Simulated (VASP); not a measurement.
Sr2Br: single point with PBE

Sr2Br:

```
CELL_PARAMETERS angstrom
5.79362 0.00000 0.00000
0.00000 5.79362 0.00000
0.00000 0.00000 8.73925
ATOMIC_POSITIONS crystal
Sr 0.00000 0.50000 0.11907
Sr 0.00000 0.50000 0.61907
Sr 0.50000 0.00000 0.38093
Sr 0.50000 0.00000 0.88093
Br 0.00000 0.00000 0.00000
Br 0.50000 0.50000 0.50000
```

* Program: VASP 6.6.1
* Task: single point
* Functional: PBE
* Potentials or basis: VASP PAW PBE potentials, release 64 (Sr_sv, Br)
* Cutoff: 520 eV
* k mesh: 4 × 4 × 2
* Occupations: gaussian, width 0.1 eV
* Spin: no spin polarisation
* Dipole correction: no
* Further INCAR settings: ALGO = Normal; EDIFF = 1e-07; NBANDS = 36

```
Pressure               : 0.2 GPa
Band gap on the k mesh : zero (bands 27 and 28 overlap by 0.89 eV)
```

Levels at points of the mesh, in eV from the Fermi level:
| k point | band 24 | band 25 | band 26 | band 27 | band 28 | band 29 | band 30 | band 31 |
| --- | --- | --- | --- | --- | --- | --- | --- | --- |
| (0.00, 0.00, 0.00) | -5.30 | -2.55 | -0.73 | -0.04 | 0.33 | 0.74 | 0.99 | 0.99 |
| (0.50, 0.00, 0.00) | -5.27 | -1.14 | -1.14 | 0.02 | 0.02 | 0.62 | 0.62 | 0.83 |
| (0.50, 0.50, 0.00) | -5.13 | -0.36 | -0.36 | -0.32 | -0.32 | 0.39 | 0.39 | 0.90 |
| (0.00, 0.00, 0.50) | -5.40 | -1.71 | -1.71 | 0.37 | 0.37 | 1.09 | 1.09 | 1.32 |
| (0.50, 0.00, 0.50) | -5.26 | -0.72 | -0.72 | -0.52 | -0.52 | 0.67 | 0.67 | 0.87 |
| (0.50, 0.50, 0.50) | -5.13 | -0.12 | -0.12 | -0.02 | -0.02 | -0.02 | -0.02 | 0.50 |

It took 5.9 min on 1 thread of Intel Xeon 8259CL, with other jobs on the host, peak memory 0.44 GiB.
